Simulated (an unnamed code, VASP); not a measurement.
Ta4H3: VASP beside the unnamed code

```xyz
7
Lattice="4.5395 0.0000 0.0000 -2.2698 3.9313 0.0000 0.0000 0.0000 6.4634" Properties=species:S:1:pos:R:3 pbc="T T T"
Ta    0.0000    2.6209    1.8919
Ta    2.2698    1.3104    1.8919
Ta    0.0000    2.6209    4.7372
Ta    2.2698    1.3104    4.7372
H     0.0000    0.0000    4.9301
H     0.0000    2.6209    0.0807
H     2.2698    1.3104    0.0807
```

Alike in both runs: functional PBE; k mesh 4 × 4 × 3; occupations gaussian, width 0.2 eV; no spin polarisation.

The unnamed code relaxed the structure, and its values are those at the end. VASP's run is a single point on that final structure, the one shown.

|  | VASP | unnamed code |
| --- | --- | --- |
| version | VASP 6.6.1 | unnamed code |
| potentials or method | VASP PAW PBE potentials, release 64 (Ta_pv, H) | scalar-relativistic, plane waves, PAW |
| plane-wave cutoff (eV) | 500 | 420 |
| valence electrons in the cell | 47 | 55 |

```tsv
	VASP	unnamed code	unnamed code less VASP
gap on the k mesh at the Fermi level (eV)	none	none	-
pressure (GPa)	0.2	0.2	-0.04
rms of the force components (eV/Å)	0.016	0.012	-0.0048
```

A gap of «none» marks a metal or a gap that the smearing closes. VASP's potentials hold 47 valence electrons a cell and the unnamed code's 55, so a difference there can come from the potentials and not from the codes.

The k mesh is coarse, so the values compare programs but aren't converged. Neither program's run includes spin-orbit coupling.

Cost of the runs:

- unnamed code: 18 s of wall time on 1 thread of an Intel Xeon Platinum 8488C (Sapphire Rapids), started by `dft run input.yaml --threads 1 --pin off --max-ram 2560MiB --backend cpu --events-out ev --progress --plain --runs-dir out`.

Each time is that of a single run on a host shared with other jobs, which can slow it. The unnamed code's time covers its whole relaxation, of 7 steps. The unnamed code was a development build. These times show the scale of the cost.
